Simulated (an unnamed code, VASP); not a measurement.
## Cu: VASP beside the unnamed code

```xyz
1
Lattice="-1.4656 1.4656 1.4656 1.4656 -1.4656 1.4656 1.4656 1.4656 -1.4656" Properties=species:S:1:pos:R:3 pbc="T T T"
Cu    0.0000    0.0000    0.0000
```

Alike in both runs: task relaxation of cell and atoms; functional PBEsol; k mesh 8 × 8 × 8; occupations gaussian, width 0.1 eV; no spin polarisation.

|  | VASP | unnamed code |
| --- | --- | --- |
| version | VASP 6.6.1 | unnamed code |
| potentials or method | VASP PAW PBE potentials, release 64 (Cu_sv_GW) | scalar-relativistic, plane waves, PAW |
| plane-wave cutoff (eV) | 820 | 420 |
| valence electrons in the cell | 19 | 19 |

The unnamed code gave:

```
gap on the k mesh at the Fermi level, each at its own relaxed structure (eV)  : none
relaxed volume (Å³/atom)                                                      : 11.37
relaxed length of the cell vector where the two differ most in proportion (Å) : 2.453
```

Problem. What did VASP give for the same quantities?

Solution. gap on the k mesh at the Fermi level, each at its own relaxed structure (eV): none; relaxed volume (Å³/atom): 11.34; relaxed length of the cell vector where the two differ most in proportion (Å): 2.451.

VASP's potentials were made for PBE, not for PBEsol. A gap of «none» marks a metal or a gap that the smearing closes.

The k mesh is coarse, so the values compare programs but aren't converged.
